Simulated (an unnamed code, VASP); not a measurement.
# Two plane-wave programs on Si

Contents of INCAR:

```
PREC = Accurate ; ENCUT = 520
EDIFF = 1E-6 ; ISMEAR = 0
SIGMA = 0.05 ; LREAL = F
LASPH = T ; NELM = 80
ALGO = Normal ; ISIF = 2
LWAVE = F ; LCHARG = F
GGA = CA ; NBANDS = 16
```

The input KPOINTS:

```
Automatic mesh
0
Gamma
  10 10 6
```

Contents of POSCAR:

```
Si
1.0
    0.0000000000     -2.7007989451     -2.7007989451
    0.0000000000      2.7007989451     -2.7007989451
    5.4015978902      0.0000000000      0.0000000000
Si
4
Direct
    0.5266199060      0.4824657518      0.0000000000
   -0.0266199060      0.0175342482      0.5000000000
    0.0066404630      0.5112477809      0.2500000000
    0.4933595370     -0.0112477809      0.7500000000
```

Input for the unnamed code:

```yaml
crystal:
  lattice:
    - [0.0, -2.7007989451, -2.7007989451]
    - [0.0, 2.7007989451, -2.7007989451]
    - [5.4015978902, 0.0, 0.0]
  atoms:
    - { symbol: Si, position: [0.526619906, 0.4824657518, 0.0] }
    - { symbol: Si, position: [-0.026619906, 0.0175342482, 0.5] }
    - { symbol: Si, position: [0.006640463, 0.5112477809, 0.25] }
    - { symbol: Si, position: [0.493359537, -0.0112477809, 0.75] }
basis:
  ecutwfc: 420
kpoints:
  mp_grid: { grid: [10, 10, 6] }
hamiltonian:
  xc: lda
  pseudopotentials: { kind: paw, paw: { folder: soft_1 } }
scf:
  occupations: { method: gaussian, width: 0.05 }
output:
  forces: true
  stress: true
  eigenvalues: true
```

Change from the starting cell: mode 4 frozen in at -0.084 Å and mode 9 at -0.040 Å (largest displacements).

Alike in both runs: task single point; functional LDA; k mesh 10 × 10 × 6; occupations gaussian, width 0.05 eV; no spin polarisation.

|  | VASP | unnamed code |
| --- | --- | --- |
| version | VASP 6.6.1 | unnamed code |
| potentials or method | VASP PAW LDA potentials, release 64 (Si), cutoff 520 eV | scalar-relativistic, plane waves, PAW |
| valence electrons in the cell | 16 | 16 |

The unnamed code gave:

```
gap on the k mesh at the Fermi level (eV)                     : 0.40
least direct gap on the mesh (eV)                             : 0.61
pressure (GPa)                                                : 0.0
traceless stress, the component that is largest in VASP (GPa) : -0.48
rms of the force components (eV/Å)                            : 0.512
```

Question: Which values does VASP return?

Answer: gap on the k mesh at the Fermi level (eV): 0.39; least direct gap on the mesh (eV): 0.60; pressure (GPa): 0.1; traceless stress, the component that is largest in VASP (GPa): -0.48; rms of the force components (eV/Å): 0.513.

LDA's correlation is that of Perdew and Zunger in VASP and of Perdew and Wang (1992) in the unnamed code. Atom by atom the forces differ by 0.001 eV/Å (rms over components).

Run times:

|  | unnamed code | VASP |
| --- | --- | --- |
| wall time | 42 s | not given |
| run on | 1 thread | 1 core |
| processor | Arm Neoverse N1 | AMD EPYC 9R14 (Zen 4) |
| launch command | `dft run input.yaml --threads 1 --pin off --max-ram 2048MiB --backend cpu --events-out ev --progress --plain --runs-dir out` | `mpirun -np 1 vasp_std > vasp.out` |

Each run was timed once on a host shared with other jobs, which can slow it. A run may also have computed things that aren't shown. The unnamed code was a development build.
